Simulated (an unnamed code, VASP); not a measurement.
**In2SnTe2 in VASP and in the unnamed code**

```xyz
5
Lattice="5.3903 0.0000 0.0000 -2.6952 4.6682 0.0000 0.0000 0.0000 6.5390" Properties=species:S:1:pos:R:3 pbc="T T T"
In    0.0000    3.1121    2.8488
In    2.6952    1.5561    2.8488
Sn    0.0000    0.0000    1.3118
Te    0.0000    3.1121    6.0933
Te    2.6952    1.5561    6.0933
```

Alike in both runs: functional PBE; k mesh 6 × 6 × 2; occupations gaussian, width 0.1 eV; no spin polarisation.

The unnamed code relaxed the structure, and its values are those at the end. VASP's run is a single point on that final structure, the one shown.

```csv
,VASP,unnamed code
version,VASP 6.6.1,unnamed code
potentials or method,"VASP PAW PBE potentials, release 64 (In_d, Sn_d, Te)","scalar-relativistic, plane waves, PAW"
plane-wave cutoff (eV),520,420
valence electrons in the cell,52,72
```

|  | VASP | unnamed code | unnamed code less VASP |
| --- | --- | --- | --- |
| gap on the k mesh at the Fermi level (eV) | none | none | - |
| pressure (GPa) | -0.2 | -0.2 | +0.03 |
| rms of the force components (eV/Å) | 0.007 | 0.007 | +0.0002 |

A gap of «none» marks a metal or a gap that the smearing closes. VASP's potentials hold 52 valence electrons a cell and the unnamed code's 72, so a difference there can come from the potentials and not from the codes.

The k mesh is coarse, so the values compare programs but aren't converged. Spin-orbit coupling is off throughout.

Cost of the runs:

- unnamed code: 56 s of wall time on 1 thread of an Intel Xeon 6975P-C (Granite Rapids), started by `dft run input.yaml --threads 1 --pin off --max-ram 2560MiB --backend cpu --events-out ev --progress --plain --runs-dir out`.

Each run was timed once on a host shared with other jobs, which can slow it. The unnamed code's time covers its whole relaxation, of 11 steps. The unnamed code was a development build. These times show the scale of the cost.
